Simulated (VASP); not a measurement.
# Mn (Im-3m) in VASP: notebook

The runs below take Mn through single point, with PBE.

All numbers are computed with VASP 6.6.1; they aren't measurements. Logs are shortened: lines on timing, memory, paths and dates and some standing lists are left out, and cuts for length are marked.

### 1 The cell of the first run

The structure is cubic, space group Im-3m (No. 229). Conventional cell: a = 3.097 Å, b = 3.097 Å, c = 3.097 Å, α = 90.00°, β = 90.00°, γ = 90.00°. Within 3.5 Å of Mn (site symmetry m-3m) lie 14 Mn at 2.68 to 3.10 Å.

### 2 Single point, PBE

File INCAR:

```
PREC = Accurate
ENCUT = 500
EDIFF = 1E-6
ISMEAR = -1
SIGMA = 0.1
LREAL = F
LASPH = T
NELM = 120
ALGO = Normal
ISIF = 2
LWAVE = F
LCHARG = F
GGA = PE
NBANDS = 12
GGA_COMPAT = F
```

File KPOINTS:

```
Automatic mesh
0
Gamma
  8 8 8
```

File POSCAR:

```
Mn
1.0
   -1.5485800000      1.5485800000      1.5485800000
    1.5485800000     -1.5485800000      1.5485800000
    1.5485800000      1.5485800000     -1.5485800000
Mn
1
Direct
    0.0000000000      0.0000000000      0.0000000000
```

Potentials or basis: VASP PAW PBE potentials, release 64 (Mn_pv).

The run is started by

```
$ cat potpaw_PBE.64/Mn_pv/POTCAR > POTCAR
$ mpirun -np 1 vasp_std > vasp.out
```

OUTCAR:

```text
PREC = Accurate
   ENCUT = 500
   EDIFF = 1E-6
   ISMEAR = -1
   LREAL = F
   LASPH = T
   NELM = 120
   ISIF = 2
   GGA = PE

 ion  position               nearest neighbor table
   1  0.000  0.000  0.000-

  LATTYP: Found a body centered cubic cell.
 ALAT       =     3.0971600000

  Lattice vectors:

 A1 = (  -1.5485800000,   1.5485800000,   1.5485800000)
 A2 = (   1.5485800000,  -1.5485800000,   1.5485800000)
 A3 = (   1.5485800000,   1.5485800000,  -1.5485800000)

Analysis of symmetry for initial positions (statically):
=====================================================================
 Subroutine PRICEL returns:
 Original cell was already a primitive cell.

 Routine SETGRP: Setting up the symmetry group for a
 body centered cubic supercell.

 Subroutine GETGRP returns: Found 48 space group operations
 (whereof 48 operations were pure point group operations)
 out of a pool of 48 trial point group operations.

The static configuration has the point symmetry O_h .

Analysis of symmetry for dynamics (positions and initial velocities):
=====================================================================
 Subroutine PRICEL returns:
 Original cell was already a primitive cell.

 Routine SETGRP: Setting up the symmetry group for a
 body centered cubic supercell.

 Subroutine GETGRP returns: Found 48 space group operations
 (whereof 48 operations were pure point group operations)
 out of a pool of 48 trial point group operations.

The dynamic configuration has the point symmetry O_h .

 Subroutine INISYM returns: Found 48 space group operations
 (whereof 48 operations are pure point group operations),
 and found     1 'primitive' translations

----------------------------------------------------------------------------------------

                                     Primitive cell

  volume of cell :      14.8546

  direct lattice vectors                    reciprocal lattice vectors
    -1.548580000  1.548580000  1.548580000     0.000000000  0.322876442  0.322876442
     1.548580000 -1.548580000  1.548580000     0.322876442  0.000000000  0.322876442
     1.548580000  1.548580000 -1.548580000     0.322876442  0.322876442  0.000000000

  length of vectors
     2.682219240  2.682219240  2.682219240     0.456616243  0.456616243  0.456616243

  position of ions in fractional coordinates (direct lattice)
     0.000000000  0.000000000  0.000000000

  ion indices of the primitive-cell ions
   primitive index   ion index
                 1           1

----------------------------------------------------------------------------------------

 KPOINTS: Automatic mesh

Automatic generation of k-mesh.
 Grid dimensions read from file:
 generate k-points for:    8    8    8

 Generating k-lattice:

  Cartesian coordinates                     Fractional coordinates (reciprocal lattice)
     0.000000000  0.040359555  0.040359555     0.125000000  0.000000000  0.000000000
     0.040359555  0.000000000  0.040359555     0.000000000  0.125000000  0.000000000
     0.040359555  0.040359555  0.000000000     0.000000000  0.000000000  0.125000000

  Length of vectors
     0.057077030  0.057077030  0.057077030

  Shift w.r.t. Gamma in fractional coordinates (k-lattice)
     0.000000000  0.000000000  0.000000000

 Subroutine IBZKPT returns following result:
 ===========================================

 Found     29 irreducible k-points:

 Following reciprocal coordinates:
            Coordinates               Weight
  0.000000  0.000000  0.000000      1.000000
  0.125000  0.000000  0.000000     12.000000
  0.250000  0.000000  0.000000     12.000000
  0.375000  0.000000  0.000000     12.000000
  0.500000  0.000000  0.000000      6.000000
  0.125000  0.125000  0.000000     24.000000
[... 16 lines left out ...]
 -0.250000  0.250000  0.250000      6.000000
 -0.375000  0.375000  0.250000     24.000000
 [... further k-points ...]
   k-points           NKPTS =     29   k-points in BZ     NKDIM =     29   number of bands    NBANDS=     12
   number of dos      NEDOS =    301   number of ions     NIONS =      1
   total plane-waves  NPLWV =   8000
   dimension x,y,z NGX =    20 NGY =   20 NGZ =   20
   dimension x,y,z NGXF=    40 NGYF=   40 NGZF=   40
   ions per type =               1
   NGX,Y,Z   is equivalent  to a cutoff of  12.40, 12.40, 12.40 a.u.
   NGXF,Y,Z  is equivalent  to a cutoff of  24.79, 24.79, 24.79 a.u.
 SYSTEM =  unknown system
   PREC   = accura    normal or accurate (medium, high low for compatibility)
   ISTART =      0    job   : 0-new  1-cont  2-samecut
   ICHARG =      2    charge: 1-file 2-atom 10-const
   ISPIN  =      1    spin polarized calculation?
   LNONCOLLINEAR =      F non collinear calculations
   LSORBIT =      F    spin-orbit coupling
   LASPH  =      T    aspherical Exc in radial PAW
   ENCUT  =  500.0 eV  36.75 Ry    6.06 a.u.   4.89  4.89  4.89*2*pi/ulx,y,z
   NELM   =    120;   NELMIN=  2; NELMDL= -5     # of ELM steps
   EDIFF  = 0.1E-05   stopping-criterion for ELM
   LREAL  =      F    real-space projection
   EDIFFG = 0.1E-04   stopping-criterion for IOM
   NSW    =      0    number of steps for IOM
   IBRION =     -1    ionic relax: 0-MD 1-quasi-New 2-CG
   NFREE  =      0    steps in history (QN), initial steepest desc. (CG)
   ISIF   =      2    stress and relaxation
   ISYM   =      2    0-nonsym 1-usesym 2-fastsym
   POTIM  = 0.5000    time-step for ionic-motion
   TEBEG  =    0.0;   TEEND  =   0.0 temperature during run
   PSTRESS=    0.0 pullay stress
   NELECT =      13.0000    total number of electrons
   NUPDOWN=      -1.0000    fix difference up-down
   EMIN   =  10.00;   EMAX   =-10.00  energy-range for DOS
   EFERMI =   0.00;   METHOD = LEGACY
   ISMEAR =    -1;   SIGMA  =   0.10  broadening in eV -4-tet -1-fermi 0-gaus
   EFERMI_NEDOS =   21; number of points for ismear=-14 and -15
   IALGO  =     38    algorithm
   IMIX   =      4    mixing-type and parameters
     AMIX     =   0.40;   BMIX     =  1.00
     AMIX_MAG =   1.60;   BMIX_MAG =  1.00
  volume/ion in A,a.u.               =      14.85       100.24
  Fermi-wavevector in a.u.,A,eV,Ry     =   1.565918  2.959156 33.362828  2.452099
  Thomas-Fermi vector in A             =   2.668323
   LORBIT       =      0    0 simple, 1 ext, 2 COOP (PROOUT), +10 PAW based schemes
   GGA     = PE    functional components
   LHFCALC =     F    Hartree Fock is set to
   AEXX    =    0.0000 exact exchange contribution
   IVDW    =     0    specifies the selected vdW correction
   LEPSILON=     F    determine dielectric tensor
   LRPA    =     F    only Hartree local field effects (RPA)
 non-spin polarized calculation
  energy-cutoff  :      500.00
  volume of cell :       14.85
 maximum number of plane-waves:       385
   NGX =  9   NGY =  9   NGZ =  9

 number of electron      13.0000004 magnetization

 Free energy of the ion-electron system (eV)
  ---------------------------------------------------
  ext. energy  EPLUGINS =         0.00000000
  ---------------------------------------------------
  free energy    TOTEN  =        -8.16262711 eV

  energy without entropy =       -8.05562387  energy(sigma->0) =       -8.10912549

 E-fermi :   6.7418     XC(G=0): -12.1710

 val. band max:        6.7357020020   @ k =   0.2500   0.0000   0.0000
 cond. band min:       6.7630044340   @ k =   0.2500   0.1250   0.0000
 fundamental gap:      0.0273024319
 Fermi energy:         6.7417598325

 k-point     1 :       0.0000    0.0000    0.0000
  band No.  band energies     occupation
      1     -41.2373      2.00000
      2     -41.2373      2.00000
      3     -41.2373      2.00000
      4      -0.2953      2.00000
      5       5.7383      1.99991
      6       5.7383      1.99991
      7       5.7383      1.99991
      8       6.9896      0.15474
      9       6.9896      0.15473
     10      27.8047      0.00000
     11      27.8047      0.00000
     12      27.8047      0.00000

 k-point     2 :       0.1250    0.0000    0.0000
  band No.  band energies     occupation
      1     -41.2751      2.00000
      2     -41.2501      2.00000
      3     -41.2372      2.00000
      4       0.2352      2.00000
      5       5.5966      1.99998
      6       5.7084      1.99993
      7       6.0139      1.99862
      8       6.8647      0.45272
      9       7.0017      0.13830
     10      25.1086      0.00000
     11      26.9871      0.00000
     12      27.5957      0.00000

 k-point     3 :       0.2500    0.0000    0.0000
  band No.  band energies     occupation
      1     -41.3654      2.00000
      2     -41.2810      2.00000
      3     -41.2368      2.00000
      4       1.6608      2.00000
      5       5.2677      2.00000
      6       5.5647      1.99998
      7       6.7357      1.03028
      8       6.7938      0.74572
      9       7.0466      0.09054
     10      20.1922      0.00000
     11      24.7388      0.00000
     12      27.0052      0.00000
[... 286 lines left out ...]
 k-point    23 :      -0.2500    0.2500    0.2500
  band No.  band energies     occupation
      1     -41.3682      2.00000
      2     -41.3276      2.00000
      3     -41.3276      2.00000
      4       3.1706      2.00000
      5       5.3536      2.00000
      6       6.0644      1.99772
      7       6.0644      1.99772
      8       6.7098      1.15858
      9       7.7706      0.00007
     10      21.1952      0.00000
     11      21.1952      0.00000
     12      21.9234      0.00000

 k-point    24 :      -0.3750    0.3750    0.2500
  band No.  band energies     occupation
      1     -41.4276      2.00000
      2     -41.3604      2.00000
      3     -41.3333      2.00000
      4       4.0251      2.00000
      5       4.7497      2.00000
      6       6.0790      1.99736
      7       6.4520      1.89549
      8       7.4136      0.00241
      9       9.1248      0.00000
     10      16.7692      0.00000
     11      19.1823      0.00000
     12      21.6729      0.00000

 [... further k-points ...]

------------------------ aborting loop because EDIFF is reached ----------------------------------------

  FORCE on cell =-STRESS in cart. coord.  units (eV):
  Direction    XX          YY          ZZ          XY          YZ          ZX
  --------------------------------------------------------------------------------------
  -------------------------------------------------------------------------------------
  Total       -3.9280909     -3.9280909     -3.9280909     -0.0000000      0.0000000     -0.0000000
  in kB     -423.6733892   -423.6733892   -423.6733892     -0.0000000      0.0000000     -0.0000000
  external PRESSURE =    -423.6733892 kB  Pullay stress =       0.0000000 kB

 VOLUME and BASIS-vectors are now :
 -----------------------------------------------------------------------------
  energy-cutoff  :      500.00
  volume of cell :       14.85
      direct lattice vectors                 reciprocal lattice vectors
    -1.548580000  1.548580000  1.548580000     0.000000000  0.322876442  0.322876442
     1.548580000 -1.548580000  1.548580000     0.322876442  0.000000000  0.322876442
     1.548580000  1.548580000 -1.548580000     0.322876442  0.322876442  0.000000000

 POSITION                                       TOTAL-FORCE (eV/Angst)
 -----------------------------------------------------------------------------------
      0.00000      0.00000      0.00000         0.000000     -0.000000     -0.000000
 -----------------------------------------------------------------------------------
    total drift:                               -0.000000     -0.000000     -0.000000

  FREE ENERGIE OF THE ION-ELECTRON SYSTEM (eV)
  ---------------------------------------------------
  free  energy   TOTEN  =        -8.1626271112 eV

  energy  without entropy=       -8.0556238683  energy(sigma->0) =       -8.10912549
```

It took 3.4 s on 1 thread of AMD EPYC 9R45 (Zen 5), shared host; peak memory 0.09 GiB.

Results:

```yaml
Free_energy: -8.1626 eV
Pressure: -42.4 GPa
```

Levels at points of the mesh, in eV from the Fermi level:
```
           k point  band 3  band 4  band 5  band 6  band 7  band 8  band 9  band 10
(0.00, 0.00, 0.00)  -47.98   -7.04   -1.00   -1.00   -1.00    0.25    0.25    21.06
(0.50, 0.00, 0.00)  -47.98   -3.35   -1.91    0.21    0.41    0.52    1.21     6.33
(0.50, 0.50, 0.50)  -48.16   -2.98   -2.98    0.99    0.99    0.99    8.32     8.32
```

Caveat: the run has no spin polarisation. Spin polarisation is off, so any magnetic state and its effect on volume and gap are missing.

### 3 Single point, PBE

File INCAR:

```
ALGO = Normal ; EDIFF = 1E-6
ENCUT = 500 ; GGA = PE
GGA_COMPAT = False ; ISIF = 2
ISMEAR = -4 ; LASPH = True
LCHARG = False ; LREAL = False
LWAVE = False ; NBANDS = 12
NELM = 120 ; PREC = Accurate
SIGMA = 0.1
```

File KPOINTS:

```
Automatic mesh
0
Gamma
  8 8 8
  0.5 0.5 0.5
```

POSCAR is that of step 2.

Potentials or basis: VASP PAW PBE potentials, release 64 (Mn_pv).

The run is started by

```
$ cat potpaw_PBE.64/Mn_pv/POTCAR > POTCAR
$ mpirun -np 1 vasp_std > vasp.out
```

OUTCAR:

```text
EDIFF = 1E-6
   ENCUT = 500
   GGA = PE
   ISIF = 2
   ISMEAR = -4
   LASPH = True
   LREAL = False
   NELM = 120
   PREC = Accurate

 ion  position               nearest neighbor table
   1  0.000  0.000  0.000-

  LATTYP: Found a body centered cubic cell.
 ALAT       =     3.0971600000

  Lattice vectors:

 A1 = (  -1.5485800000,   1.5485800000,   1.5485800000)
 A2 = (   1.5485800000,  -1.5485800000,   1.5485800000)
 A3 = (   1.5485800000,   1.5485800000,  -1.5485800000)

Analysis of symmetry for initial positions (statically):
=====================================================================
 Subroutine PRICEL returns:
 Original cell was already a primitive cell.

 Routine SETGRP: Setting up the symmetry group for a
 body centered cubic supercell.

 Subroutine GETGRP returns: Found 48 space group operations
 (whereof 48 operations were pure point group operations)
 out of a pool of 48 trial point group operations.

The static configuration has the point symmetry O_h .

Analysis of symmetry for dynamics (positions and initial velocities):
[... 168 lines left out ...]
      1     -41.3192      2.00000
      2     -41.2668      2.00000
      3     -41.2668      2.00000
      4       0.4914      2.00000
      5       5.5474      2.00000
      6       5.5474      2.00000
      7       6.2046      1.99439
      8       6.9078      0.31246
      9       6.9078      0.00000
     10      24.9424      0.00000
     11      24.9424      0.00000
     12      27.9680      0.00000
[... 331 lines left out ...]
 k-point    24 :      -0.4375    0.4375    0.3125
  band No.  band energies     occupation
      1     -41.4595      2.00000
      2     -41.4116      2.00000
      3     -41.3896      2.00000
      4       4.1192      2.00000
      5       4.2786      2.00000
      6       6.5670      1.79283
      7       6.7905      0.77175
      8       7.6548      0.00000
      9      11.3007      0.00000
     10      15.2075      0.00000
     11      17.3272      0.00000
     12      21.2074      0.00000

 [... further k-points ...]

------------------------ aborting loop because EDIFF is reached ----------------------------------------

  FORCE on cell =-STRESS in cart. coord.  units (eV):
  Direction    XX          YY          ZZ          XY          YZ          ZX
  --------------------------------------------------------------------------------------
  -------------------------------------------------------------------------------------
  Total       -3.9225951     -3.9225951     -3.9225951     -0.0000000     -0.0000000      0.0000000
  in kB     -423.0806276   -423.0806276   -423.0806276     -0.0000000     -0.0000000      0.0000000
  external PRESSURE =    -423.0806276 kB  Pullay stress =       0.0000000 kB

 VOLUME and BASIS-vectors are now :
 -----------------------------------------------------------------------------
  energy-cutoff  :      500.00
  volume of cell :       14.85
      direct lattice vectors                 reciprocal lattice vectors
    -1.548580000  1.548580000  1.548580000     0.000000000  0.322876442  0.322876442
     1.548580000 -1.548580000  1.548580000     0.322876442  0.000000000  0.322876442
     1.548580000  1.548580000 -1.548580000     0.322876442  0.322876442  0.000000000

 POSITION                                       TOTAL-FORCE (eV/Angst)
 -----------------------------------------------------------------------------------
      0.00000      0.00000      0.00000        -0.000000     -0.000000     -0.000000
 -----------------------------------------------------------------------------------
    total drift:                                0.000000     -0.000000      0.000000

  FREE ENERGIE OF THE ION-ELECTRON SYSTEM (eV)
  ---------------------------------------------------
  free  energy   TOTEN  =        -8.0417747944 eV

  energy  without entropy=       -8.0417747944  energy(sigma->0) =       -8.04177479
```

OSZICAR:

```text
N       E                     dE             d eps       ncg     rms          rms(c)
DAV:   1     0.830879187618E+02    0.83088E+02   -0.76196E+03   628   0.125E+03
DAV:   2    -0.831522227251E+01   -0.91403E+02   -0.88315E+02   632   0.313E+02
DAV:   3    -0.988496744983E+01   -0.15697E+01   -0.15651E+01   684   0.481E+01
DAV:   4    -0.989789736379E+01   -0.12930E-01   -0.12930E-01   652   0.429E+00
DAV:   5    -0.989812972232E+01   -0.23236E-03   -0.23235E-03   688   0.580E-01    0.108E+01
DAV:   6    -0.829602638374E+01    0.16021E+01   -0.82916E+00   648   0.487E+01    0.417E+00
DAV:   7    -0.805338329947E+01    0.24264E+00   -0.75901E-01   636   0.154E+01    0.109E+00
DAV:   8    -0.804320482653E+01    0.10178E-01   -0.94298E-03   684   0.133E+00    0.490E-01
DAV:   9    -0.804178243125E+01    0.14224E-02   -0.15389E-03   632   0.614E-01    0.338E-02
DAV:  10    -0.804177943215E+01    0.29991E-05   -0.32009E-05   668   0.773E-02    0.126E-02
DAV:  11    -0.804177471778E+01    0.47144E-05   -0.15560E-06   640   0.153E-02    0.196E-03
DAV:  12    -0.804177479436E+01   -0.76574E-07   -0.42896E-08   328   0.343E-03
   1 F= -.80417748E+01 E0= -.80417748E+01  d E =0.000000E+00
```

It took 3.5 s on 1 thread of AMD EPYC 9R45 (Zen 5), shared host; peak memory 0.09 GiB.

What came out:

| Quantity | Value |
| --- | --- |
| Free energy | -8.0418 eV |
| Pressure | -42.3 GPa |

Caveat: the run has no spin polarisation. Spin polarisation is off, so any magnetic state and its effect on volume and gap are missing.

### 4 Single point, PBE

File INCAR:

```
SYSTEM = Mn
PREC = Accurate
ENCUT = 500
EDIFF = 1E-6
ISMEAR = -1
SIGMA = 0.1
LREAL = .FALSE.
LASPH = .TRUE.
NELM = 120
ALGO = Normal
ISIF = 2
LWAVE = .FALSE.
LCHARG = .FALSE.
GGA = PE
NBANDS = 12
GGA_COMPAT = .FALSE.
```

File KPOINTS:

```
regular mesh
0
G
  8 8 8
  0 0 0
```

POSCAR is that of step 3.

The run is started by

```
$ cat potpaw_PBE.64/Mn_pv/POTCAR > POTCAR
$ mpirun -np 1 vasp_std > vasp.out
```

It took 3.5 s on 1 thread of AMD EPYC 9R45 (Zen 5), shared host; peak memory 0.09 GiB.

The run converged. Its results:

```yaml
Free_energy: -8.1626 eV
Pressure: -42.4 GPa
```

Levels at points of the mesh, in eV from the Fermi level:
| k point | band 2 | band 3 | band 4 | band 5 | band 6 | band 7 | band 8 | band 9 | band 10 | band 11 |
| --- | --- | --- | --- | --- | --- | --- | --- | --- | --- | --- |
| (0.00, 0.00, 0.00) | -47.98 | -47.98 | -7.04 | -1.00 | -1.00 | -1.00 | 0.25 | 0.25 | 21.06 | 21.06 |
| (0.50, 0.00, 0.00) | -48.07 | -47.98 | -3.35 | -1.91 | 0.21 | 0.41 | 0.52 | 1.21 | 6.33 | 15.55 |
| (0.50, 0.50, 0.50) | -48.16 | -48.16 | -2.98 | -2.98 | 0.99 | 0.99 | 0.99 | 8.32 | 8.32 | 8.32 |

Caveat: the run has no spin polarisation.
